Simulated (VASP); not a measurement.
# TaBAsSe2 (an interface model) in VASP: single point with PBEsol

Aim: the single point of TaBAsSe2 (an interface model) with PBEsol.

Program: VASP 6.6.1. These are calculated values, not measurements. Logs are shortened: lines on timing, memory, paths and dates and some standing lists are left out, and cuts for length are marked.

## (1) The cell of the first run

The cell holds layers of an interface, 5 atoms: a = 3.382 Å, b = 3.382 Å, c = 21.540 Å, α = 90.00°, β = 90.00°, γ = 120.00°.

## (2) Single point, PBEsol

The input, INCAR:

```
SYSTEM = TaBAsSe2
  PREC = Accurate
  ENCUT = 420
  EDIFF = 1E-6
  ISMEAR = 0
  SIGMA = 0.04
  LREAL = .FALSE.
  LASPH = .TRUE.
  NELM = 120
  ALGO = Normal
  ISIF = 2
  LWAVE = .FALSE.
  LCHARG = .TRUE.
  LDIPOL = .TRUE.
  IDIPOL = 3
  DIPOL = 0.5 0.5 0.516
  GGA = PS
  LELF = .TRUE.
  LVHAR = .TRUE.
  LVACPOTAV = .TRUE.
  NBANDS = 24
  GGA_COMPAT = .FALSE.
  NELMDL = -8
```

The input, KPOINTS:

```
Automatic mesh
0
G
  12 12 1
  0 0 0
```

The input, POSCAR:

```
TaBAsSe2
1.0
    3.3815271938      0.0000000000      0.0000000000
   -1.6907635969      2.9284884534      0.0000000000
    0.0000000000      0.0000000000     21.5400000000
Se Ta B As
2 1 1 1
Direct
    0.6666666667      0.3333333333      0.3489822996
    0.6666666667      0.3333333333      0.5046853439
    0.3333333333      0.6666666667      0.4269819564
    0.3333333333      0.6666666667      0.6514798347
    0.0000000000      0.0000000000      0.6486505099
```

Potentials or basis: VASP PAW PBE potentials, release 64 (Se, Ta_pv, B, As).

Launch:

```sh
$ cat potpaw_PBE.64/Se/POTCAR potpaw_PBE.64/Ta_pv/POTCAR potpaw_PBE.64/B/POTCAR potpaw_PBE.64/As/POTCAR > POTCAR
$ mpirun -np 1 vasp_std > vasp.out
```

OUTCAR:

```text
SYSTEM = TaBAsSe2
   PREC = Accurate
   ENCUT = 420
   EDIFF = 1E-6
   ISMEAR = 0
   LREAL = .FALSE.
   LASPH = .TRUE.
   NELM = 120
   ISIF = 2
   GGA = PS
   NELMDL = -8

 ion  position               nearest neighbor table
   1  0.667  0.333  0.349-   3 2.58   3 2.58   3 2.58
   2  0.667  0.333  0.505-   3 2.57   3 2.57   3 2.57
   3  0.333  0.667  0.427-   2 2.57   2 2.57   2 2.57   1 2.58   1 2.58   1 2.58
   4  0.333  0.667  0.651-   5 1.95   5 1.95   5 1.95
   5  0.000  0.000  0.649-   4 1.95   4 1.95   4 1.95

  LATTYP: Found a hexagonal cell.
 ALAT       =     3.3815271938
 C/A-ratio  =     6.3699029360

  Lattice vectors:

 A1 = (   3.3815271938,   0.0000000000,   0.0000000000)
 A2 = (  -1.6907635969,   2.9284884534,   0.0000000000)
 A3 = (   0.0000000000,   0.0000000000,  21.5400000000)

Analysis of symmetry for initial positions (statically):
=====================================================================
 Subroutine PRICEL returns:
 Original cell was already a primitive cell.

 Routine SETGRP: Setting up the symmetry group for a
 hexagonal supercell.

 Subroutine GETGRP returns: Found  6 space group operations
 (whereof  6 operations were pure point group operations)
 out of a pool of 24 trial point group operations.

The static configuration has the point symmetry C_3v.

Analysis of symmetry for dynamics (positions and initial velocities):
=====================================================================
 Subroutine PRICEL returns:
 Original cell was already a primitive cell.

 Routine SETGRP: Setting up the symmetry group for a
 hexagonal supercell.

 Subroutine GETGRP returns: Found  6 space group operations
 (whereof  6 operations were pure point group operations)
 out of a pool of 24 trial point group operations.

The dynamic configuration has the point symmetry C_3v.

 Subroutine INISYM returns: Found  6 space group operations
 (whereof  6 operations are pure point group operations),
 and found     1 'primitive' translations

----------------------------------------------------------------------------------------

                                     Primitive cell

  volume of cell :     213.3055

  direct lattice vectors                    reciprocal lattice vectors
[... 89 lines left out ...]
   EDIFFG = 0.1E-04   stopping-criterion for IOM
   NSW    =      0    number of steps for IOM
   IBRION =     -1    ionic relax: 0-MD 1-quasi-New 2-CG
   NFREE  =      0    steps in history (QN), initial steepest desc. (CG)
   ISIF   =      2    stress and relaxation
   ISYM   =      2    0-nonsym 1-usesym 2-fastsym
   POTIM  = 0.5000    time-step for ionic-motion
   TEBEG  =    0.0;   TEEND  =   0.0 temperature during run
   PSTRESS=    0.0 pullay stress
   NELECT =      31.0000    total number of electrons
   NUPDOWN=      -1.0000    fix difference up-down
   EMIN   =  10.00;   EMAX   =-10.00  energy-range for DOS
   EFERMI =   0.00;   METHOD = LEGACY
   ISMEAR =     0;   SIGMA  =   0.04  broadening in eV -4-tet -1-fermi 0-gaus
   EFERMI_NEDOS =   21; number of points for ismear=-14 and -15
   IALGO  =     38    algorithm
   IMIX   =      4    mixing-type and parameters
     AMIX     =   0.40;   BMIX     =  1.00
     AMIX_MAG =   1.60;   BMIX_MAG =  1.00
  volume/ion in A,a.u.               =      42.66       287.89
  Fermi-wavevector in a.u.,A,eV,Ry     =   0.860719  1.626523 10.079701  0.740837
  Thomas-Fermi vector in A             =   1.978265
   LORBIT       =      0    0 simple, 1 ext, 2 COOP (PROOUT), +10 PAW based schemes
   GGA     = PS    functional components
   LHFCALC =     F    Hartree Fock is set to
   AEXX    =    0.0000 exact exchange contribution
   IVDW    =     0    specifies the selected vdW correction
   LEPSILON=     F    determine dielectric tensor
   LRPA    =     F    only Hartree local field effects (RPA)
 non-spin polarized calculation
 Gauss-broadening in eV      SIGMA  =   0.04
  energy-cutoff  :      420.00
  volume of cell :      213.31
 maximum number of plane-waves:      4211
 NGX is ok and might be reduce to    24
   NGX = 11   NGY = 11   NGZ = 71

 dipolmoment           0.000000      0.000000      0.053525 electrons x Angstroem

 number of electron      31.0000001 magnetization

 dipolmoment           0.000000      0.000000     -0.024554 electrons x Angstroem

 Free energy of the ion-electron system (eV)
  ---------------------------------------------------
  ext. energy  EPLUGINS =         0.00000000
  ---------------------------------------------------
  free energy    TOTEN  =       -33.97775025 eV

  energy without entropy =      -33.97581288  energy(sigma->0) =      -33.97678156

 E-fermi :  -1.0294     XC(G=0):  -5.1387

 val. band max:       -1.0555410904   @ k =   0.2500   0.1667   0.0000
 cond. band min:      -0.9204548670   @ k =   0.1667   0.0833   0.0000
 fundamental gap:      0.1350862234
 Fermi energy:        -1.0293767625

 k-point     1 :       0.0000    0.0000    0.0000
  band No.  band energies     occupation
      1     -35.4274      2.00000
      2     -35.3082      2.00000
      3     -35.3082      2.00000
      4     -15.3215      2.00000
      5     -14.8560      2.00000
      6     -13.9773      2.00000
[... 502 lines left out ...]
     23       5.4663      0.00000
     24       5.9539      0.00000

------------------------ aborting loop because EDIFF is reached ----------------------------------------

  FORCE on cell =-STRESS in cart. coord.  units (eV):
  Direction    XX          YY          ZZ          XY          YZ          ZX
  --------------------------------------------------------------------------------------
  -------------------------------------------------------------------------------------
  Total        0.9050819      0.9050819      0.6196816      0.0000000     -0.0000000     -0.0000000
  in kB        6.7982376      6.7982376      4.6545438      0.0000000     -0.0000000     -0.0000000
  external PRESSURE =       6.0836730 kB  Pullay stress =       0.0000000 kB

 VOLUME and BASIS-vectors are now :
 -----------------------------------------------------------------------------
  energy-cutoff  :      420.00
  volume of cell :      213.31
      direct lattice vectors                 reciprocal lattice vectors
     3.381527194  0.000000000  0.000000000     0.295724370  0.170736545  0.000000000
    -1.690763597  2.928488453  0.000000000     0.000000000  0.341473090  0.000000000
     0.000000000  0.000000000 21.540000000     0.000000000  0.000000000  0.046425255

 POSITION                                       TOTAL-FORCE (eV/Angst)
 -----------------------------------------------------------------------------------
      1.69076      0.97616      7.51708        -0.000000      0.000000     -0.101396
      1.69076      0.97616     10.87092        -0.000000      0.000000      0.043767
     -0.00000      1.95233      9.19719         0.000000      0.000000     -0.026023
     -0.00000      1.95233     14.03288         0.000000     -0.000000      0.035314
      0.00000      0.00000     13.97193        -0.000000      0.000000      0.048338
 -----------------------------------------------------------------------------------
    total drift:                               -0.000000      0.000000     -0.000308

  FREE ENERGIE OF THE ION-ELECTRON SYSTEM (eV)
  ---------------------------------------------------
  free  energy   TOTEN  =       -33.9777502485 eV

  energy  without entropy=      -33.9758128783  energy(sigma->0) =      -33.97678156

 vacuum level on the upper side and lower side of the slab         4.000         4.448
```

OSZICAR:

```text
N       E                     dE             d eps       ncg     rms          rms(c)
DAV:   1     0.154882415644E+03    0.15488E+03   -0.12256E+04  1064   0.859E+02
DAV:   2    -0.223450529096E+02   -0.17723E+03   -0.17061E+03  1272   0.200E+02
DAV:   3    -0.353467437488E+02   -0.13002E+02   -0.12829E+02  1200   0.524E+01
DAV:   4    -0.356462011800E+02   -0.29946E+00   -0.29865E+00  1208   0.870E+00
[... 19 lines left out ...]
DAV:  24    -0.339777204608E+02   -0.12258E-04   -0.35741E-07   904   0.273E-03    0.168E-03
DAV:  25    -0.339777411581E+02   -0.20697E-04   -0.11159E-06  1008   0.279E-03    0.653E-04
DAV:  26    -0.339777478253E+02   -0.66672E-05   -0.27820E-07   872   0.168E-03    0.406E-04
DAV:  27    -0.339777497526E+02   -0.19272E-05   -0.16285E-07   808   0.130E-03    0.284E-04
DAV:  28    -0.339777502485E+02   -0.49593E-06   -0.41348E-08   832   0.631E-04
   1 F= -.33977750E+02 E0= -.33976782E+02  d E =-.193737E-02
```

It took 2.3 min on 1 thread of Intel Xeon (Emerald Rapids), shared host; peak memory 0.32 GiB.

Results:

* Free energy: -33.9778 eV
* Largest force: 0.101 eV/Å
* Band gap on the k mesh: zero (an odd number of electrons rules out a gap without spin polarisation)

Forces on the atoms (eV/Å):
```
Se   0.000  0.000 -0.101
Se   0.000  0.000  0.044
Ta   0.000  0.000 -0.026
B    0.000  0.000  0.035
As   0.000  0.000  0.048
```

Caveat: the PAW data sets were made with another functional, which shifts forces and pressure a little; spin-orbit coupling is left out, which moves the levels of the heavy elements; an odd number of electrons without spin polarisation forces a metal; a magnetic or distorted state may lie lower.

The gap in the log of VASP goes by the Fermi energy; the results here count the filled bands.